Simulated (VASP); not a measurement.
# RaSi2 (P-3m1) in VASP: notebook

Runs on RaSi2. Level: PBE. Tasks: single point, relaxation of shape and atoms at fixed volume.

Program: VASP 6.6.1. These are calculated values, not measurements. Logs are shortened: lines on timing, memory, paths and dates and some standing lists are left out, and cuts for length are marked.

## (1) The cell of the first run

It takes space group P-3m1 (No. 164, trigonal). Conventional cell: a = 4.096 Å, b = 4.096 Å, c = 5.607 Å, α = 90.00°, β = 90.00°, γ = 120.00°. Within 4.5 Å of Ra (site symmetry -3m) lie 12 Si at 3.40 to 3.95 Å and 6 Ra at 4.10 Å. Si (site symmetry 3m) has 3 Si at 2.47 Å and 3 Ra at 3.40 Å within 3.5 Å.

## (2) Single point, PBE

The input, INCAR:

```
  ALGO = Normal
  EDIFF = 1E-7
  ENCUT = 520
  GGA = PE
  ISIF = 2
  ISMEAR = 0
  LASPH = T
  LCHARG = F
  LREAL = F
  LWAVE = F
  NBANDS = 16
  NELM = 100
  PREC = Accurate
  SIGMA = 0.05
```

The input, KPOINTS:

```
k-points
0
Gamma
  10 10 6
```

The input, POSCAR:

```
RaSi2
1.0
    4.0959586326     -0.0000000001      0.0000000000
   -2.0479793162      3.5472042287      0.0000000000
    0.0000000000      0.0000000000      5.6071851213
Ra Si
1 2
Direct
    0.0000000000      0.0000000000      0.0000000000
    0.3333333333      0.6666666667      0.4357956643
    0.6666666667      0.3333333333      0.5642043357
```

Potentials or basis: VASP PAW PBE potentials, release 64 (Ra_sv, Si).

Launch:

```console
> cat potpaw_PBE.64/Ra_sv/POTCAR potpaw_PBE.64/Si/POTCAR > POTCAR
> mpirun -np 1 vasp_std > vasp.out
```

OUTCAR:

```text
EDIFF = 1E-7
   ENCUT = 520
   GGA = PE
   ISIF = 2
   ISMEAR = 0
   LASPH = T
   LREAL = F
   NELM = 100
   PREC = Accurate

 ion  position               nearest neighbor table
   1  0.000  0.000  0.000-   2 3.40   3 3.40   2 3.40   3 3.40   3 3.40   2 3.40
   2  0.333  0.667  0.436-   3 2.47   3 2.47   3 2.47   1 3.40   1 3.40   1 3.40
   3  0.667  0.333  0.564-   2 2.47   2 2.47   2 2.47   1 3.40   1 3.40   1 3.40

  LATTYP: Found a hexagonal cell.
 ALAT       =     4.0959586326
 C/A-ratio  =     1.3689555057

  Lattice vectors:

 A1 = (   4.0959586326,  -0.0000000001,   0.0000000000)
 A2 = (  -2.0479793162,   3.5472042287,   0.0000000000)
 A3 = (   0.0000000000,   0.0000000000,   5.6071851213)

Analysis of symmetry for initial positions (statically):
=====================================================================
 Subroutine PRICEL returns:
 Original cell was already a primitive cell.

 Routine SETGRP: Setting up the symmetry group for a
 hexagonal supercell.

 Subroutine GETGRP returns: Found 12 space group operations
 (whereof 12 operations were pure point group operations)
 out of a pool of 24 trial point group operations.

The static configuration has the point symmetry D_3d.

Analysis of symmetry for dynamics (positions and initial velocities):
=====================================================================
 Subroutine PRICEL returns:
 Original cell was already a primitive cell.

 Routine SETGRP: Setting up the symmetry group for a
 hexagonal supercell.

 Subroutine GETGRP returns: Found 12 space group operations
 (whereof 12 operations were pure point group operations)
 out of a pool of 24 trial point group operations.

The dynamic configuration has the point symmetry D_3d.

 Subroutine INISYM returns: Found 12 space group operations
 (whereof 12 operations are pure point group operations),
 and found     1 'primitive' translations

----------------------------------------------------------------------------------------

                                     Primitive cell

  volume of cell :      81.4679

  direct lattice vectors                    reciprocal lattice vectors
     4.095958633 -0.000000000  0.000000000     0.244143091  0.140956079  0.000000000
    -2.047979316  3.547204229  0.000000000     0.000000000  0.281912158  0.000000000
     0.000000000  0.000000000  5.607185121     0.000000000  0.000000000  0.178342605

  length of vectors
     4.095958633  4.095958633  5.607185121     0.281912158  0.281912158  0.178342605

  position of ions in fractional coordinates (direct lattice)
     0.000000000  0.000000000  0.000000000
     0.333333333  0.666666667  0.435795664
     0.666666667  0.333333333  0.564204336

  ion indices of the primitive-cell ions
   primitive index   ion index
                 1           1
                 2           2
                 3           3

----------------------------------------------------------------------------------------

 KPOINTS: k-points

Automatic generation of k-mesh.
 Grid dimensions read from file:
 generate k-points for:   10   10    6

 Generating k-lattice:

  Cartesian coordinates                     Fractional coordinates (reciprocal lattice)
     0.024414309  0.014095608  0.000000000     0.100000000  0.000000000  0.000000000
     0.000000000  0.028191216  0.000000000     0.000000000  0.100000000  0.000000000
     0.000000000  0.000000000  0.029723767     0.000000000  0.000000000  0.166666667

  Length of vectors
     0.028191216  0.028191216  0.029723767

  Shift w.r.t. Gamma in fractional coordinates (k-lattice)
     0.000000000  0.000000000  0.000000000

 Subroutine IBZKPT returns following result:
 ===========================================

 Found     72 irreducible k-points:

 Following reciprocal coordinates:
            Coordinates               Weight
  0.000000  0.000000  0.000000      1.000000
  0.100000 -0.000000  0.000000      6.000000
  0.200000 -0.000000  0.000000      6.000000
  0.300000  0.000000  0.000000      6.000000
  0.400000 -0.000000  0.000000      6.000000
  0.500000 -0.000000  0.000000      3.000000
[... 16 lines left out ...]
  0.000000  0.400000  0.166667      6.000000
  0.500000 -0.000000  0.166667      6.000000
 [... further k-points ...]
   k-points           NKPTS =     72   k-points in BZ     NKDIM =     72   number of bands    NBANDS=     16
   number of dos      NEDOS =    301   number of ions     NIONS =      3
   total plane-waves  NPLWV =  37800
   dimension x,y,z NGX =    30 NGY =   30 NGZ =   42
   dimension x,y,z NGXF=    60 NGYF=   60 NGZF=   84
   ions per type =               1   2
   NGX,Y,Z   is equivalent  to a cutoff of  12.18, 12.18, 12.45 a.u.
   NGXF,Y,Z  is equivalent  to a cutoff of  24.35, 24.35, 24.90 a.u.
 SYSTEM =  unknown system
   PREC   = accura    normal or accurate (medium, high low for compatibility)
   ISTART =      0    job   : 0-new  1-cont  2-samecut
   ICHARG =      2    charge: 1-file 2-atom 10-const
   ISPIN  =      1    spin polarized calculation?
   LNONCOLLINEAR =      F non collinear calculations
   LSORBIT =      F    spin-orbit coupling
   LASPH  =      T    aspherical Exc in radial PAW
   ENCUT  =  520.0 eV  38.22 Ry    6.18 a.u.   7.62  7.62 10.43*2*pi/ulx,y,z
   NELM   =    100;   NELMIN=  2; NELMDL= -5     # of ELM steps
   EDIFF  = 0.1E-06   stopping-criterion for ELM
   LREAL  =      F    real-space projection
   EDIFFG = 0.1E-05   stopping-criterion for IOM
   NSW    =      0    number of steps for IOM
   IBRION =     -1    ionic relax: 0-MD 1-quasi-New 2-CG
   NFREE  =      0    steps in history (QN), initial steepest desc. (CG)
   ISIF   =      2    stress and relaxation
   ISYM   =      2    0-nonsym 1-usesym 2-fastsym
   POTIM  = 0.5000    time-step for ionic-motion
   TEBEG  =    0.0;   TEEND  =   0.0 temperature during run
   PSTRESS=    0.0 pullay stress
   NELECT =      18.0000    total number of electrons
   NUPDOWN=      -1.0000    fix difference up-down
   EMIN   =  10.00;   EMAX   =-10.00  energy-range for DOS
[... 5 lines left out ...]
     AMIX     =   0.40;   BMIX     =  1.00
     AMIX_MAG =   1.60;   BMIX_MAG =  1.00
  volume/ion in A,a.u.               =      27.16       183.26
  Fermi-wavevector in a.u.,A,eV,Ry     =   0.989700  1.870261 13.326982  0.979506
  Thomas-Fermi vector in A             =   2.121317
   LORBIT       =      0    0 simple, 1 ext, 2 COOP (PROOUT), +10 PAW based schemes
   GGA     = PE    functional components
   LHFCALC =     F    Hartree Fock is set to
   AEXX    =    0.0000 exact exchange contribution
   IVDW    =     0    specifies the selected vdW correction
   LEPSILON=     F    determine dielectric tensor
   LRPA    =     F    only Hartree local field effects (RPA)
 non-spin polarized calculation
 Gauss-broadening in eV      SIGMA  =   0.05
  energy-cutoff  :      520.00
  volume of cell :       81.47
 maximum number of plane-waves:      2223
   NGX = 15   NGY = 15   NGZ = 21

 number of electron      18.0000001 magnetization

 Free energy of the ion-electron system (eV)
  ---------------------------------------------------
  ext. energy  EPLUGINS =         0.00000000
  ---------------------------------------------------
  free energy    TOTEN  =       -12.86106104 eV

  energy without entropy =      -12.85912813  energy(sigma->0) =      -12.86009458

 E-fermi :   5.8697     XC(G=0):  -9.5418

 val. band max:        5.8646742629   @ k =   0.4000   0.1000   0.0000
 cond. band min:       5.8737477516   @ k =   0.4000  -0.0000   0.0000
 fundamental gap:      0.0090734887
 Fermi energy:         5.8696727076

 k-point     1 :       0.0000    0.0000    0.0000
  band No.  band energies     occupation
      1     -24.0794      2.00000
      2      -6.2410      2.00000
      3      -5.3677      2.00000
      4      -5.3677      2.00000
      5      -4.9418      2.00000
      6       2.9811      2.00000
[... 8 lines left out ...]
     15       9.4787      0.00000
     16      10.6381      0.00000

 k-point     2 :       0.1000   -0.0000    0.0000
  band No.  band energies     occupation
      1     -24.0716      2.00000
      2      -6.2091      2.00000
      3      -5.6072      2.00000
      4      -5.3986      2.00000
      5      -4.7252      2.00000
      6       2.5873      2.00000
[... 8 lines left out ...]
     15       9.7634      0.00000
     16      10.1784      0.00000

 k-point     3 :       0.2000   -0.0000    0.0000
  band No.  band energies     occupation
      1     -24.0511      2.00000
      2      -6.1246      2.00000
      3      -6.0159      2.00000
      4      -5.4779      2.00000
      5      -4.3182      2.00000
      6       1.5021      2.00000
[... 8 lines left out ...]
     15       9.8331      0.00000
     16      10.6049      0.00000

 k-point     4 :       0.3000    0.0000    0.0000
  band No.  band energies     occupation
      1     -24.0255      2.00000
      2      -6.4151      2.00000
      3      -6.0121      2.00000
      4      -5.5727      2.00000
      5      -3.7700      2.00000
      6       0.2675      2.00000
[... 8 lines left out ...]
     15      10.3825      0.00000
     16      11.7539      0.00000
[... 324 lines left out ...]
 k-point    22 :       0.4000   -0.0000    0.1667
  band No.  band energies     occupation
      1     -24.0044      2.00000
      2      -6.6755      2.00000
      3      -5.9747      2.00000
      4      -5.6437      2.00000
      5      -3.0606      2.00000
      6      -0.9207      2.00000
[... 8 lines left out ...]
     15      11.8131      0.00000
     16      12.7078      0.00000

 k-point    23 :       0.0000    0.4000    0.1667
  band No.  band energies     occupation
      1     -24.0044      2.00000
      2      -6.6676      2.00000
      3      -5.9794      2.00000
      4      -5.6434      2.00000
      5      -3.1365      2.00000
      6      -0.7202      2.00000
[... 8 lines left out ...]
     15      11.5593      0.00000
     16      12.0456      0.00000

 k-point    24 :       0.5000   -0.0000    0.1667
  band No.  band energies     occupation
      1     -23.9964      2.00000
      2      -6.7721      2.00000
      3      -5.9256      2.00000
      4      -5.6713      2.00000
      5      -2.7121      2.00000
      6      -1.3931      2.00000
[... 8 lines left out ...]
     15      12.5271      0.00000
     16      12.8947      0.00000

 [... further k-points ...]
[... 5 lines left out ...]
  --------------------------------------------------------------------------------------
  -------------------------------------------------------------------------------------
  Total        0.0578507      0.0578507      0.0042952      0.0000000      0.0000000      0.0000000
  in kB        1.1377125      1.1377125      0.0844717      0.0000000      0.0000000      0.0000000
  external PRESSURE =       0.7866322 kB  Pullay stress =       0.0000000 kB

 VOLUME and BASIS-vectors are now :
 -----------------------------------------------------------------------------
  energy-cutoff  :      520.00
  volume of cell :       81.47
      direct lattice vectors                 reciprocal lattice vectors
     4.095958633 -0.000000000  0.000000000     0.244143091  0.140956079  0.000000000
    -2.047979316  3.547204229  0.000000000     0.000000000  0.281912158  0.000000000
     0.000000000  0.000000000  5.607185121     0.000000000  0.000000000  0.178342605

 POSITION                                       TOTAL-FORCE (eV/Angst)
 -----------------------------------------------------------------------------------
      0.00000      0.00000      0.00000         0.000000     -0.000000      0.000000
     -0.00000      2.36480      2.44359        -0.000000     -0.000000     -0.006357
      2.04798      1.18240      3.16360         0.000000      0.000000      0.006357
 -----------------------------------------------------------------------------------
    total drift:                                0.000000     -0.000000      0.000000

  FREE ENERGIE OF THE ION-ELECTRON SYSTEM (eV)
  ---------------------------------------------------
  free  energy   TOTEN  =       -12.8610610417 eV

  energy  without entropy=      -12.8591281281  energy(sigma->0) =      -12.86009458
```

Run time: 82 s. Hardware: 1 thread of Intel Xeon Platinum 8488C (Sapphire Rapids), shared host; peak memory 0.26 GiB.

What came out:

* Free energy: -12.8611 eV
* Pressure: 0.1 GPa
* Largest force: 0.006 eV/Å
* Band gap on the k mesh: zero (bands 9 and 10 overlap by 0.78 eV)

Forces in eV/Å, atoms in the order of the input:
```
Ra   0.000  0.000  0.000
Si   0.000  0.000 -0.006
Si   0.000  0.000  0.006
```

Stress tensor (GPa, compression positive):
```
0.11 0.00 0.00
0.00 0.11 0.00
0.00 0.00 0.01
```

Levels at points of the mesh, in eV from the Fermi level:
```
           k point  band 5  band 6  band 7  band 8  band 9  band 10  band 11  band 12  band 13  band 14
(0.00, 0.00, 0.00)  -10.81   -2.89   -1.67   -1.67   -1.55     0.19     1.97     1.97     3.43     3.61
(0.50, 0.00, 0.00)   -8.44   -7.41   -3.16   -2.68   -0.61    -0.22     0.88     2.38     4.27     6.49
(0.00, 0.00, 0.50)   -9.48   -4.92   -1.53   -1.53    0.11     1.00     1.16     1.16     1.65     2.63
(0.50, 0.00, 0.50)   -8.95   -6.81   -3.00   -2.18   -1.64     0.57     2.13     2.19     4.35     5.48
```

Caveat: spin-orbit coupling is left out, which moves the levels of the heavy elements.

## (3) Relaxation of shape and atoms at fixed volume, PBE

The input, INCAR:

```
SYSTEM = RaSi2
  PREC = Accurate
  ENCUT = 600
  EDIFF = 1E-6
  ISMEAR = 0
  SIGMA = 0.05
  LREAL = .FALSE.
  LASPH = .TRUE.
  NELM = 100
  ALGO = Normal
  ISIF = 4
  LWAVE = .FALSE.
  LCHARG = .FALSE.
  GGA = PE
  IBRION = 2
  NSW = 60
  EDIFFG = -0.01
```

The input, KPOINTS:

```
regular mesh
0
G
  10 10 6
  0 0 0
```

The input, POSCAR:

```
RaSi2
1.0
    4.1330454014     -0.0000000001      0.0000000000
   -2.0665227006      3.5793223126      0.0000000000
    0.0000000000      0.0000000000      5.5070074771
Ra Si
1 2
Direct
    0.0000000000      0.0000000000      0.0000000000
    0.3333333333      0.6666666667      0.4430491839
    0.6666666667      0.3333333333      0.5569508161
```

Potentials or basis: VASP PAW PBE potentials, release 64 (Ra_sv, Si).

Launch:

```console
> cat potpaw_PBE.64/Ra_sv/POTCAR potpaw_PBE.64/Si/POTCAR > POTCAR
> mpirun -np 1 vasp_std > vasp.out
```

It took 5.3 min on 1 thread of Intel Xeon Platinum 8488C (Sapphire Rapids), shared host; peak memory 0.33 GiB.

It converged, with:

```
Free energy               : -12.8606 eV
Energy gained by relaxing : 2.4 meV/atom
Ionic steps               : 10
Pressure after relaxing   : 0.1 GPa
Band gap on the k mesh    : zero (bands 9 and 10 overlap by 0.78 eV)
```

Step by step:
```
step  energy change (eV)  largest force (eV/Å)  pressure (GPa)  volume (Å³)
   1              0.0000                0.0655           -0.21        81.47
   2             -0.0024                0.0751           -0.17        81.47
   3             -0.0041                0.0954           -0.04        81.47
   4             -0.0053                0.0740           -0.07        81.47
   5             -0.0069                0.0269            0.00        81.47
   6             -0.0036                0.1525            0.24        81.47
   7             -0.0070                0.0138            0.07        81.47
   8             -0.0071                0.0006            0.19        81.47
   9             -0.0071                0.0035            0.12        81.47
  10             -0.0071                0.0007            0.07        81.47
```

Final structure:
```yaml
crystal:
  lattice:
    - [4.09914, 0.00000, 0.00000]
    - [-2.04957, 3.54996, 0.00000]
    - [0.00000, 0.00000, 5.59847]
  atoms:
    - { symbol: Ra, position: [0.00000, 0.00000, 0.00000] }
    - { symbol: Si, position: [0.33333, 0.66667, 0.43571] }
    - { symbol: Si, position: [0.66667, 0.33333, 0.56429] }
```

Levels at points of the mesh, in eV from the Fermi level:
```
           k point  band 6  band 7  band 8  band 9  band 10  band 11  band 12  band 13
(0.00, 0.00, 0.00)   -2.88   -1.67   -1.67   -1.54     0.18     1.97     1.97     3.44
(0.50, 0.00, 0.00)   -7.41   -3.16   -2.67   -0.61    -0.21     0.89     2.38     4.27
(0.00, 0.00, 0.50)   -4.92   -1.53   -1.53    0.10     1.02     1.15     1.15     1.65
(0.50, 0.00, 0.50)   -6.80   -3.00   -2.18   -1.63     0.57     2.14     2.21     4.35
```

Caveat: spin-orbit coupling is left out, which moves the levels of the heavy elements.

## (4) Single point, PBE

This run uses another cell than the first one, of 34.27 Å³/atom.

The input, INCAR:

```
ALGO = Normal
EDIFF = 1E-7
ENCUT = 520
GGA = PE
ISIF = 2
ISMEAR = 0
LASPH = T
LCHARG = T
LELF = T
LREAL = F
LVHAR = T
LWAVE = F
NBANDS = 16
NELM = 100
PREC = Accurate
SIGMA = 0.05
```

The input, KPOINTS:

```
k-points
0
Gamma
  6 6 4
```

The input, POSCAR:

```
RaSi2
1.0
    4.4837976214      0.0000000000      0.0000000000
   -2.2418988106      3.8830826455      0.0000000000
    0.0000000000      0.0000000000      5.9052764070
Ra Si
1 2
Direct
    0.0000000000      0.0000000000      0.0000000000
    0.3333333333      0.6666666667      0.4320000000
    0.6666666667      0.3333333333      0.5680000000
```

Launch:

```console
> cat potpaw_PBE.64/Ra_sv/POTCAR potpaw_PBE.64/Si/POTCAR > POTCAR
> mpirun -np 1 vasp_std > vasp.out
```

Run time: 42 s. Hardware: 1 thread of Intel Xeon Platinum 8488C (Sapphire Rapids), shared host; peak memory 0.26 GiB.

The run converged. Its results:

```
Free energy            : -12.3277 eV
Pressure               : -6.6 GPa
Largest force          : 0.018 eV/Å
Band gap on the k mesh : zero (bands 9 and 10 overlap by 0.54 eV)
```

Forces in eV/Å, atoms in the order of the input:
```
Ra   0.000  0.000  0.000
Si   0.000  0.000  0.018
Si   0.000  0.000 -0.018
```

Stress tensor (GPa, compression positive):
```
-6.99  0.00  0.00
 0.00 -6.99  0.00
 0.00  0.00 -5.80
```

Levels at points of the mesh, in eV from the Fermi level:
```
           k point  band 7  band 8  band 9  band 10  band 11  band 12
(0.00, 0.00, 0.00)   -1.38   -1.38   -1.35    -0.52     1.83     1.83
(0.50, 0.00, 0.00)   -2.52   -2.18   -0.26    -0.25     0.69     2.20
(0.00, 0.00, 0.50)   -1.25   -1.25   -1.17     1.07     1.07     1.34
(0.50, 0.00, 0.50)   -2.41   -1.77   -1.70     0.54     2.13     2.32
```

Caveat: the cell stands under tension; spin-orbit coupling is left out, which moves the levels of the heavy elements.

## (5) Summary

| task | cell | k mesh | cutoff (eV) | gap on the mesh (eV) | pressure (GPa) | largest force (eV/Å) |
| --- | --- | --- | --- | --- | --- | --- |
| single point | a = 4.096, b = 4.096, c = 5.607 Å, angles 90.0, 90.0, 120.0°, 3 atoms, atomic positions A | 10 × 10 × 6 | 520 | none | 0.1 | 0.01 |
| relaxation of shape and atoms at fixed volume | relaxed from a = 4.133, b = 4.133, c = 5.507 Å, angles 90.0, 90.0, 120.0°, 3 atoms, atomic positions B | 10 × 10 × 6 | 600 | none | 0.1 | - |
| single point | a = 4.484, b = 4.484, c = 5.905 Å, angles 90.0, 90.0, 120.0°, 3 atoms, atomic positions C | 6 × 6 × 4 | 520 | none | -6.6 | 0.02 |

Alike in all rows: level PBE; potentials or basis VASP PAW PBE potentials, release 64 (Ra_sv, Si); no spin polarisation; smearing gaussian 0.05 eV.

Caveats: spin-orbit coupling is left out, which moves the levels of the heavy elements; the cell stands under tension (at least some runs).

Total energies depend on the potentials used, so only differences within one code and one set of settings carry meaning.

The gap in the log of VASP goes by the Fermi energy; the results here count the filled bands.